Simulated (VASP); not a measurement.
Si4Mo2C: single point with PBE

Si4Mo2C, a slab with vacuum:

```xyz
7
Lattice="3.2170 0.0000 0.0000 0.0000 3.2170 0.0000 0.0000 0.0000 21.8788" Properties=species:S:1:pos:R:3 pbc="T T T"
Si    0.0000    0.0000    4.0000
Si    0.0000    0.0000    6.5966
Si    1.6085    1.6085    7.8625
Si    1.6085    1.6085   10.3788
Mo    1.6085    1.6085    5.2983
Mo    0.0000    0.0000    9.1735
C     2.0106    2.8149   11.4845
```

```json
{"Program": "VASP 6.6.1", "Task": "single point", "Functional": "PBE", "Potentials or basis": "VASP PAW PBE potentials, release 64 (Si, Mo_sv, C)", "Cutoff": "520 eV", "k mesh": "8 × 8 × 1", "Occupations": "gaussian, width 0.1 eV", "Spin": "no spin polarisation", "Dipole correction": "yes", "Further INCAR settings": "ALGO = Normal; EDIFF = 1e-06; NBANDS = 33"}
```

```yaml
Largest_force: 5.150 eV/Å
Band_gap_on_the_k_mesh: zero (bands 24 and 25 overlap by 0.61 eV)
```

Forces on the atoms (eV/Å):
```
Si   0.017 -0.023  0.590
Si  -0.028  0.021 -0.610
Si  -0.002  0.022 -0.248
Si  -0.673 -4.685  0.126
Mo  -0.012  0.001 -0.196
Mo   0.650 -0.486  0.325
C    0.047  5.150  0.012
```

Levels at points of the mesh, in eV from the Fermi level:
| k point | band 21 | band 22 | band 23 | band 24 | band 25 | band 26 | band 27 | band 28 |
| --- | --- | --- | --- | --- | --- | --- | --- | --- |
| (0.00, 0.00, 0.00) | -1.08 | -0.24 | 0.23 | 0.41 | 0.68 | 0.87 | 1.18 | 1.53 |
| (0.50, 0.00, 0.00) | -1.76 | -0.66 | -0.26 | -0.21 | -0.09 | 0.68 | 1.95 | 2.42 |
| (0.00, 0.50, 0.00) | -1.76 | -0.89 | -0.63 | -0.21 | -0.21 | 1.31 | 2.20 | 2.40 |
| (0.50, 0.50, 0.00) | -1.90 | -1.64 | -1.55 | -0.85 | 0.62 | 1.72 | 2.19 | 2.40 |

It took 5.1 min on 1 thread of Intel(R) Xeon(R) 6975P-C (Granite Rapids), on a shared host, peak memory 0.43 GiB.
